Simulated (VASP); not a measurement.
A run of VASP 6.6.1 is set up as follows.

INCAR

```
ALGO = Normal
EDIFF = 1E-7
EDIFFG = -0.08
ENCUT = 500
GGA = PE
GGA_COMPAT = False
IBRION = 2
ISIF = 3
ISMEAR = 0
LASPH = True
LCHARG = False
LREAL = False
LWAVE = False
NELM = 120
NELMIN = 4
NSW = 36
PREC = Accurate
SIGMA = 0.15
```

The input KPOINTS:

```
k-points
0
Gamma
  3 3 3
```

POSCAR

```
HfH3Cl
1.0
    3.8704751600      0.0000000000      0.0000000000
    0.0000000000      3.8704751600      0.0000000000
    0.0000000000      0.0000000000      3.8704751600
Hf H Cl
1 3 1
Direct
    0.5000000000      0.5000000000      0.5000000000
    0.5000000000      0.0000000000      0.0000000000
    0.0000000000      0.5000000000      0.0000000000
    0.0000000000      0.0000000000      0.5000000000
    0.0000000000      0.0000000000      0.0000000000
```

Potentials or basis: VASP PAW PBE potentials, release 64 (Hf_pv, H, Cl).

Launch:

```sh
$ cat potpaw_PBE.64/Hf_pv/POTCAR potpaw_PBE.64/H/POTCAR potpaw_PBE.64/Cl/POTCAR > POTCAR
$ mpirun -np 1 vasp_std > vasp.out
```

Problem. Predict the band gap on the k mesh.

Solution. Zero (bands 10 and 11 overlap by 0.48 eV).

Problem. Estimate the relaxed volume.

Solution. 10.57 Å³/atom.

Problem. What does it give for the space group after relaxing (to 0.1 Å)?

Solution. Pm-3m (No. 221).

Problem. What does it give for the relaxed cell?

Solution. a = 3.753 Å, b = 3.753 Å, c = 3.753 Å, α = 90.00°, β = 90.00°, γ = 90.00°.

Final structure:
```
Hf H Cl
1.0
     3.75266    0.00000    0.00000
     0.00000    3.75266    0.00000
     0.00000    0.00000    3.75266
Hf H Cl
1 3 1
Cartesian
  1.8763 1.8763 1.8763
  1.8763 0.0000 0.0000
  0.0000 1.8763 0.0000
  0.0000 0.0000 1.8763
  0.0000 0.0000 0.0000
```

Caveat: the k points lie up to 0.56 Å⁻¹ apart in the final cell; spin-orbit coupling is left out, which moves the levels of the heavy elements.

The PBE cell relaxation behind this (5 atoms in its input) took 26 s of wall time on one MPI rank of Intel Xeon 8481C. The host was shared with other jobs.
